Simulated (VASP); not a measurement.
# BN in VASP: notebook, part 2 of 2

VASP 6.6.1. The steps go on from the part before.

## (3) Single point, LDA (z stretched by +0.5 %, x and y held)

INCAR

```
SYSTEM = BN
PREC     = Accurate       ! precision mode
ENCUT    = 600            ! plane-wave cutoff, eV
EDIFF    = 1E-6           ! SCF threshold, eV
ISMEAR   = 0              ! smearing method
SIGMA    = 0.01           ! smearing width, eV
LREAL    = .FALSE.        ! projectors in reciprocal space
LASPH    = .TRUE.         ! aspherical terms in the spheres
NELM     = 120            ! most SCF steps
ALGO     = Normal         ! electronic algorithm
ISIF     = 2              ! what is computed and relaxed
LWAVE    = .FALSE.        ! write WAVECAR
LCHARG   = .FALSE.        ! write CHGCAR
GGA      = CA             ! functional
NBANDS   = 16             ! bands
GGA_COMPAT= .FALSE.
```

KPOINTS

```
Automatic mesh
0
G
  10 10 4
  0 0 0
```

POSCAR

```
BN
1.0
    2.4889407241      0.0000000000      0.0000000000
   -1.2444703620      2.1554858956      0.0000000000
    0.0000000000      0.0000000000      6.5267913685
B N
2 2
Direct
    0.3333333333      0.6666666667      0.2500000000
    0.6666666667      0.3333333333      0.7500000000
    0.3333333333      0.6666666667      0.7500000000
    0.6666666667      0.3333333333      0.2500000000
```

Potentials or basis: VASP PAW LDA potentials, release 64 (B, N).

Launch:

```
cat potpaw_LDA.64/B/POTCAR potpaw_LDA.64/N/POTCAR > POTCAR
mpirun -np 1 vasp_std > vasp.out
```

OUTCAR:

```text
SYSTEM = BN
   PREC = Accurate
   ENCUT = 600
   EDIFF = 1E-6
   ISMEAR = 0
   LREAL = .FALSE.
   LASPH = .TRUE.
   NELM = 120
   ISIF = 2
   GGA = CA

 ion  position               nearest neighbor table
   1  0.333  0.667  0.250-   4 1.44   4 1.44   4 1.44
   2  0.667  0.333  0.750-   3 1.44   3 1.44   3 1.44
   3  0.333  0.667  0.750-   2 1.44   2 1.44   2 1.44
   4  0.667  0.333  0.250-   1 1.44   1 1.44   1 1.44

  LATTYP: Found a hexagonal cell.
 ALAT       =     2.4889407241
 C/A-ratio  =     2.6223169179

  Lattice vectors:

 A1 = (   2.4889407241,   0.0000000000,   0.0000000000)
 A2 = (  -1.2444703620,   2.1554858956,   0.0000000000)
 A3 = (   0.0000000000,   0.0000000000,   6.5267913685)

Analysis of symmetry for initial positions (statically):
=====================================================================
 Subroutine PRICEL returns:
 Original cell was already a primitive cell.

 Routine SETGRP: Setting up the symmetry group for a
 hexagonal supercell.

 Subroutine GETGRP returns: Found 24 space group operations
 (whereof 12 operations were pure point group operations)
 out of a pool of 24 trial point group operations.

The static configuration has the point symmetry D_3d.
 The point group associated with its full space group is D_6h.

Analysis of symmetry for dynamics (positions and initial velocities):
=====================================================================
 Subroutine PRICEL returns:
 Original cell was already a primitive cell.

 Routine SETGRP: Setting up the symmetry group for a
 hexagonal supercell.

 Subroutine GETGRP returns: Found 24 space group operations
 (whereof 12 operations were pure point group operations)
 out of a pool of 24 trial point group operations.

The dynamic configuration has the point symmetry D_3d.
 The point group associated with its full space group is D_6h.

 Subroutine INISYM returns: Found 24 space group operations
[... 123 lines left out ...]
  Fermi-wavevector in a.u.,A,eV,Ry     =   1.260942  2.382834 21.632909  1.589974
  Thomas-Fermi vector in A             =   2.394426
   LORBIT       =      0    0 simple, 1 ext, 2 COOP (PROOUT), +10 PAW based schemes
   GGA     = CA    functional components
   LHFCALC =     F    Hartree Fock is set to
   AEXX    =    0.0000 exact exchange contribution
   IVDW    =     0    specifies the selected vdW correction
   LEPSILON=     F    determine dielectric tensor
   LRPA    =     F    only Hartree local field effects (RPA)
 non-spin polarized calculation
 Gauss-broadening in eV      SIGMA  =   0.01
  energy-cutoff  :      600.00
  volume of cell :       35.02
 maximum number of plane-waves:      1192
 NGX is ok and might be reduce to    20

 number of electron      16.0000001 magnetization

 Free energy of the ion-electron system (eV)
  ---------------------------------------------------
  ext. energy  EPLUGINS =         0.00000000
  ---------------------------------------------------
  free energy    TOTEN  =       -38.58514132 eV

  energy without entropy =      -38.58514132  energy(sigma->0) =      -38.58514132

 E-fermi :   2.4696     XC(G=0): -10.6667

 val. band max:        2.4251867523   @ k =   0.3000   0.3000   0.0000
 cond. band min:       6.4470137035   @ k =   0.5000   0.0000   0.0000
 fundamental gap:      4.0218269512
 Fermi energy:         2.4695962079

 k-point     1 :       0.0000    0.0000    0.0000
  band No.  band energies     occupation
      1     -15.3469      2.00000
      2     -14.9909      2.00000
      3      -4.1309      2.00000
      4      -1.7412      2.00000
      5       1.0484      2.00000
      6       1.0484      2.00000
[... 433 lines left out ...]
      3      -6.2378      2.00000
      4      -6.1763      2.00000
      5      -2.3003      2.00000
      6      -2.2420      2.00000
[... 8 lines left out ...]
     15      17.5608      0.00000
     16      20.6333      0.00000

 [... further k-points ...]

------------------------ aborting loop because EDIFF is reached ----------------------------------------

  FORCE on cell =-STRESS in cart. coord.  units (eV):
  Direction    XX          YY          ZZ          XY          YZ          ZX
  --------------------------------------------------------------------------------------
  -------------------------------------------------------------------------------------
  Total        0.1197714      0.1197714     -0.0899556      0.0000000      0.0000000      0.0000000
  in kB        5.4802983      5.4802983     -4.1160392      0.0000000      0.0000000      0.0000000
  external PRESSURE =       2.2815191 kB  Pullay stress =       0.0000000 kB

 VOLUME and BASIS-vectors are now :
 -----------------------------------------------------------------------------
  energy-cutoff  :      600.00
  volume of cell :       35.02
      direct lattice vectors                 reciprocal lattice vectors
     2.488940724  0.000000000  0.000000000     0.401777347  0.231966259  0.000000000
    -1.244470362  2.155485896  0.000000000     0.000000000  0.463932518  0.000000000
     0.000000000  0.000000000  6.526791368     0.000000000  0.000000000  0.153214642

 POSITION                                       TOTAL-FORCE (eV/Angst)
 -----------------------------------------------------------------------------------
     -0.00000      1.43699      1.63170         0.000000      0.000000      0.000000
      1.24447      0.71850      4.89509        -0.000000     -0.000000      0.000000
     -0.00000      1.43699      4.89509        -0.000000      0.000000      0.000000
      1.24447      0.71850      1.63170         0.000000     -0.000000      0.000000
 -----------------------------------------------------------------------------------
    total drift:                               -0.000000      0.000000      0.000000

  FREE ENERGIE OF THE ION-ELECTRON SYSTEM (eV)
  ---------------------------------------------------
  free  energy   TOTEN  =       -38.5851413224 eV

  energy  without entropy=      -38.5851413224  energy(sigma->0) =      -38.58514132
```

OSZICAR:

```text
N       E                     dE             d eps       ncg     rms          rms(c)
DAV:   1     0.529417787443E+02    0.52942E+02   -0.87840E+03  1344   0.105E+03
DAV:   2    -0.395410997892E+02   -0.92483E+02   -0.84096E+02  1880   0.227E+02
DAV:   3    -0.426420850012E+02   -0.31010E+01   -0.30876E+01  1768   0.407E+01
DAV:   4    -0.426587064431E+02   -0.16621E-01   -0.16619E-01  1704   0.345E+00
DAV:   5    -0.426588497017E+02   -0.14326E-03   -0.14326E-03  1728   0.298E-01    0.112E+01
DAV:   6    -0.390707754411E+02    0.35881E+01   -0.57775E+00  1616   0.182E+01    0.483E+00
DAV:   7    -0.387070264109E+02    0.36375E+00   -0.55099E-01  1784   0.508E+00    0.300E+00
DAV:   8    -0.385914965641E+02    0.11553E+00   -0.28193E-01  1728   0.361E+00    0.507E-01
DAV:   9    -0.385851487709E+02    0.63478E-02   -0.18491E-02  1520   0.106E+00    0.186E-01
DAV:  10    -0.385851263858E+02    0.22385E-04   -0.76885E-04  1784   0.213E-01    0.257E-02
DAV:  11    -0.385851409093E+02   -0.14523E-04   -0.22063E-05  1560   0.391E-02    0.164E-02
DAV:  12    -0.385851413224E+02   -0.41313E-06   -0.48073E-06  1656   0.154E-02
   1 F= -.38585141E+02 E0= -.38585141E+02  d E =-.230336E-12
```

stdout:

```text
POSCAR found type information on POSCAR B N
 POSCAR found :  2 types and       4 ions
 scaLAPACK will be used
 LDA part: xc-table for (Slater(with rela. corr.)+CA(PZ))
 , standard interpolation
 POSCAR, INCAR and KPOINTS ok, starting setup
 FFT: planning ... GRIDC
 FFT: planning ... GRID_SOFT
 FFT: planning ... GRID
 WAVECAR not read
 entering main loop
```

Run time: 18 s. Hardware: 1 thread of Intel Xeon 8481C, shared host; peak memory 0.15 GiB.

Results:

```
Free energy            : -38.5851 eV
Pressure               : 0.2 GPa
Band gap on the k mesh : 4.02 eV (least direct gap 4.49 eV)
```

Stress tensor (GPa, compression positive):
```
 0.55  0.00  0.00
 0.00  0.55  0.00
 0.00  0.00 -0.41
```

Levels at points of the mesh, in eV from the valence-band top:
```
           k point  band 4  band 5  band 6  band 7  band 8  band 9  band 10  band 11  band 12  band 13
(0.00, 0.00, 0.00)   -4.17   -1.38   -1.38   -1.33   -1.33    5.00    10.25    11.52    11.52    11.66
(0.50, 0.00, 0.00)   -8.92   -4.24   -4.17   -1.61   -0.47    4.02     5.58     9.59    10.06    12.38
(0.00, 0.00, 0.50)   -5.51   -1.36   -1.36   -1.36   -1.36    7.54     7.54    11.59    11.59    11.59
(0.50, 0.00, 0.50)   -8.97   -4.21   -4.21   -1.01   -1.01    4.53     4.53    10.05    10.05    13.33
```

Caveat: the cell differs from its parent crystal (z stretched by +0.5 %, x and y held).

## (4) Single point, LDA (equal xy, yz and zx engineering shears of +0.5 %)

INCAR

```
SYSTEM = BN
PREC = Accurate
ENCUT = 600
EDIFF = 1E-6
ISMEAR = 0
SIGMA = 0.01
LREAL = .False.
LASPH = .True.
NELM = 120
ALGO = Normal
ISIF = 2
LWAVE = .False.
LCHARG = .False.
GGA = CA
NBANDS = 16
GGA_COMPAT = .False.
```

KPOINTS

```
regular mesh
0
Gamma
  10 10 4
  0 0 0
```

POSCAR

```
BN
1.0
    2.4889407241      0.0062223518      0.0062223518
   -1.2390816473      2.1523747197      0.0022775388
    0.0162357994      0.0162357994      6.4943197696
B N
2 2
Direct
    0.3345790304      0.6666403223      0.2499968508
    0.6654209696      0.3333596777      0.7500031492
    0.3314598919      0.6666990662      0.7500032248
    0.6685401081      0.3333009338      0.2499967752
```

Launch:

```
cat potpaw_LDA.64/B/POTCAR potpaw_LDA.64/N/POTCAR > POTCAR
mpirun -np 1 vasp_std > vasp.out
```

Wall time 70 s (1 thread of Intel Xeon 8481C, shared host); peak memory 0.22 GiB.

Results (log left out):

- Free energy: -38.5842 eV
- Pressure: 0.3 GPa
- Band gap on the k mesh: 3.99 eV (least direct gap 4.46 eV)

Stress tensor (GPa, compression positive):
```
 0.56 -1.75 -0.03
-1.75  0.57 -0.03
-0.03 -0.03 -0.28
```

Levels at points of the mesh, in eV from the valence-band top:
```tsv
k point	band 6	band 7	band 8	band 9	band 10	band 11
(0.00, 0.00, 0.00)	-1.37	-1.35	-1.31	5.03	10.31	11.47
(0.50, 0.00, 0.00)	-4.12	-1.66	-0.49	3.99	5.58	9.65
(0.00, 0.50, 0.00)	-4.17	-1.64	-0.46	4.01	5.60	9.59
(0.50, 0.50, 0.00)	-4.23	-1.61	-0.44	4.02	5.62	9.53
(0.00, 0.00, 0.50)	-1.39	-1.33	-1.33	7.59	7.59	11.55
(0.50, 0.00, 0.50)	-4.16	-1.06	-1.03	4.47	4.54	10.13
(0.00, 0.50, 0.50)	-4.21	-1.03	-1.01	4.50	4.55	10.04
(0.50, 0.50, 0.50)	-4.27	-1.00	-0.99	4.53	4.55	9.96
```

Caveat: the cell differs from its parent crystal (equal xy, yz and zx engineering shears of +0.5 %). A k mesh can miss the band edges.

## (5) Summary

| cell | gap on the mesh (eV) | pressure (GPa) |
| --- | --- | --- |
| a = 2.501, b = 2.501, c = 6.527 Å, angles 90.0, 90.0, 120.0°, 4 atoms, atomic positions A | 4.00 | -3.5 |
| a = 2.489, b = 2.489, c = 6.527 Å, angles 90.0, 90.0, 120.0°, 4 atoms, atomic positions A | 4.02 | 0.2 |
| a = 2.489, b = 2.484, c = 6.494 Å, angles 89.9, 89.7, 119.8°, 4 atoms, atomic positions B | 3.99 | 0.3 |

Alike in all rows: task single point; level LDA; potentials or basis VASP PAW LDA potentials, release 64 (B, N); no spin polarisation; k mesh 10 × 10 × 4; cutoff (eV) 600; smearing gaussian 0.01 eV.

Caveats: the cell stands under tension (at least some runs).

Total energies depend on the potentials used, so only differences within one code and one set of settings carry meaning.
